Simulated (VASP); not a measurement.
Input of a VASP 6.6.1 run:

INCAR

```
SYSTEM = MgBe2SO2
ALGO = Normal
EDIFF = 1E-6
ENCUT = 520
GGA = PE
ISIF = 2
ISMEAR = 0
LASPH = .True.
LCHARG = .True.
LELF = .True.
LREAL = .False.
LVHAR = .True.
LWAVE = .False.
NBANDS = 21
NELM = 100
PREC = Accurate
SIGMA = 0.1
```

File KPOINTS:

```
k-points
0
Gamma
  6 6 2
  0 0 0
```

File POSCAR:

```
MgBe2SO2
1.0
    2.7287895804      0.0000000026      0.0000000000
   -1.3643947925      2.3632010969      0.0000000000
    0.0000000000      0.0000000000     12.0784892524
Mg Be S O
1 2 1 2
Direct
    0.0000000000      0.0000000000      0.4444563257
    0.0000000000      0.0000000000      0.7409896962
    0.3333333333      0.6666666667      0.2290342947
    0.6666666667      0.3333333333      1.0283016863
    0.0000000000      0.0000000000      0.2612352752
    0.3333333333      0.6666666667      0.7359826919
```

Potentials or basis: VASP PAW PBE potentials, release 64 (Mg, Be, S, O).

The run is started by

```bash
$ cat potpaw_PBE.64/Mg/POTCAR potpaw_PBE.64/Be/POTCAR potpaw_PBE.64/S/POTCAR potpaw_PBE.64/O/POTCAR > POTCAR
$ mpirun -np 1 vasp_std > vasp.out
```

**Question.** Estimate the band gap on the k mesh.

**Answer.** Zero (bands 12 and 13 overlap by 1.83 eV).

**Question.** What does it give for the largest force?

**Answer.** 0.011 eV/Å.

**Question.** Predict the pressure.

**Answer.** 0.2 GPa.

Forces in eV/Å, atoms in the order of the input:
```
Mg   0.000  0.000 -0.008
Be   0.000  0.000  0.001
Be   0.000  0.000  0.001
S    0.000  0.000  0.011
O    0.000  0.000 -0.004
O    0.000  0.000 -0.001
```

Caveat: the k points lie up to 0.44 Å⁻¹ apart, too coarse for converged energies and pressures of a metal.

Timing: the PBE single point behind this (6 atoms in its input) needed 19 s of wall time on one MPI rank of Intel Xeon Platinum 8559C (Emerald Rapids). The host was shared, so the time is rough.
